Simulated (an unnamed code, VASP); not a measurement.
TaNb2N3: VASP beside the unnamed code

```
Ta Nb N
1.0
     5.43694    0.00000    0.00000
    -2.71847    4.70853    0.00000
     0.00000    0.00000    2.86641
Ta Nb N
1 2 3
Direct
  0.00000 0.00000 0.00000
  0.33333 0.66667 0.00000
  0.66667 0.33333 0.00000
  0.50000 0.00000 0.50000
  0.50000 0.50000 0.50000
  0.00000 0.50000 0.50000
```

Change from the starting cell: species swapped into the HfCo3B2 type (P6/mmm, No. 191).

Alike in both runs: functional PBE; k mesh 12 × 12 × 14; occupations gaussian, width 0.1 eV; no spin polarisation.

The unnamed code relaxed the structure, and its values are those at the end. VASP's run is a single point on that final structure, the one shown.

|  | VASP | unnamed code |
| --- | --- | --- |
| version | VASP 6.6.1 | unnamed code |
| potentials or method | VASP PAW PBE potentials, release 64 (Ta_pv, Nb_sv, N) | scalar-relativistic, plane waves, PAW |
| plane-wave cutoff (eV) | 520 | 420 |
| valence electrons in the cell | 52 | 54 |

```csv
,VASP,unnamed code,unnamed code less VASP
gap on the k mesh at the Fermi level (eV),none,none,-
pressure (GPa),-0.4,0.0,+0.41
```

A gap of «none» marks a metal or a gap that the smearing closes. VASP's potentials hold 52 valence electrons a cell and the unnamed code's 54, so a difference there can come from the potentials and not from the codes.

Neither program's run includes spin-orbit coupling.

Time and hardware:

- unnamed code: 247 s of wall time on 1 thread of an AMD EPYC (Zen 3), started by `dft run input.yaml --threads 1 --pin off --max-ram 2560MiB --backend cpu --events-out ev --progress --plain --runs-dir out`.

Each time is that of a single run on a host shared with other jobs, which can slow it. The unnamed code's time covers its whole relaxation, of 5 steps. The unnamed code was a development build. These times show the scale of the cost.
